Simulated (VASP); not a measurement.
## CeHf2O6: relaxation of cell and atoms with PBE

The system is CeHf2O6.

```
Ce Hf O
1.0
     3.70986    0.00000    0.00000
    -1.85493    3.21283    0.00000
     0.00000    0.00000    8.96527
Ce Hf O
1 2 6
Direct
  0.00000 0.00000 0.00000
  0.33333 0.66667 0.65747
  0.66667 0.33333 0.34253
  0.66667 0.33333 0.58073
  0.00000 0.00000 0.26797
  0.33333 0.66667 0.90400
  0.33333 0.66667 0.41927
  0.66667 0.33333 0.09600
  0.00000 0.00000 0.73203
```

```
Program                : VASP 6.6.1
Task                   : relaxation of cell and atoms
Functional             : PBE
Potentials or basis    : VASP PAW PBE potentials, release 64 (Ce, Hf_pv, O)
Cutoff                 : 600 eV
k mesh                 : 12 × 12 × 4
Occupations            : gaussian, width 0.02 eV
Spin                   : no spin polarisation
Dipole correction      : no
Further INCAR settings : ALGO = Normal; EDIFF = 1e-06; IBRION = 2; EDIFFG = -0.01; NSW = 100; ISIF = 3
```

| Quantity | Value |
| --- | --- |
| Relaxed volume | 11.75 Å³/atom |
| Relaxed cell | a = 3.697 Å, b = 3.697 Å, c = 8.934 Å, α = 90.00°, β = 90.00°, γ = 120.00° |
| Space group after relaxing (to 0.1 Å) | P-3m1 (No. 164) |
| Energy gained by relaxing | 1.2 meV/atom |
| Ionic steps | 10 |
| Pressure after relaxing | 0.0 GPa |
| Largest force after relaxing | 0.010 eV/Å |
| Band gap on the k mesh | 1.58 eV |

Forces in eV/Å, atoms in the order of the input:
```
Ce   0.000  0.000  0.000
Hf   0.000  0.000  0.010
Hf   0.000  0.000 -0.010
O    0.000  0.000 -0.004
O    0.000  0.000  0.007
O    0.000  0.000  0.001
O    0.000  0.000  0.004
O    0.000  0.000 -0.001
O    0.000  0.000 -0.007
```

Step by step:
| step | energy change (eV) | largest force (eV/Å) | pressure (GPa) | volume (Å³) |
| --- | --- | --- | --- | --- |
| 1 | 0.0000 | 0.1316 | -2.37 | 106.86 |
| 2 | 0.0068 | 0.0789 | 3.45 | 104.16 |
| 3 | -0.0093 | 0.0854 | 0.09 | 105.69 |
| 4 | -0.0093 | 0.0841 | 0.13 | 105.66 |
| 5 | -0.0101 | 0.0341 | 0.04 | 105.70 |
| 6 | -0.0102 | 0.0379 | -0.02 | 105.74 |
| 7 | -0.0103 | 0.0372 | 0.05 | 105.72 |
| 8 | -0.0103 | 0.0215 | -0.08 | 105.79 |
| 9 | -0.0103 | 0.0153 | -0.05 | 105.77 |
| 10 | -0.0104 | 0.0099 | 0.04 | 105.73 |

Final structure:
```
Ce Hf O
1.0
     3.69671    0.00000    0.00000
    -1.84835    3.20144    0.00000
     0.00000    0.00000    8.93406
Ce Hf O
1 2 6
Direct
  0.00000 0.00000 0.00000
  0.33333 0.66667 0.65688
  0.66667 0.33333 0.34312
  0.66667 0.33333 0.58063
  0.00000 0.00000 0.26895
  0.33333 0.66667 0.90296
  0.33333 0.66667 0.41937
  0.66667 0.33333 0.09704
  0.00000 0.00000 0.73105
```

Levels at points of the mesh, in eV from the valence-band top:
| k point | band 30 | band 31 | band 32 | band 33 | band 34 | band 35 | band 36 | band 37 | band 38 | band 39 |
| --- | --- | --- | --- | --- | --- | --- | --- | --- | --- | --- |
| (0.00, 0.00, 0.00) | -1.11 | -1.11 | -0.56 | -0.42 | -0.42 | 1.82 | 1.82 | 1.85 | 1.89 | 2.32 |
| (0.50, 0.00, 0.00) | -1.15 | -1.06 | -0.92 | -0.88 | 0.00 | 1.58 | 1.61 | 1.78 | 1.81 | 2.00 |
| (0.00, 0.00, 0.50) | -1.04 | -1.04 | -0.86 | -0.50 | -0.50 | 1.80 | 1.80 | 1.85 | 1.85 | 2.32 |
| (0.50, 0.00, 0.50) | -1.09 | -0.99 | -0.99 | -0.68 | -0.16 | 1.58 | 1.61 | 1.78 | 1.80 | 2.02 |

Run time: 86 min on 1 thread of Oxide Virtual Turin-like Processor (shared host), peak memory 0.48 GiB.

Caveat: spin-orbit coupling is left out, which moves the levels of the heavy elements. Spin polarisation is off, so any magnetic state and its effect on volume and gap are missing.
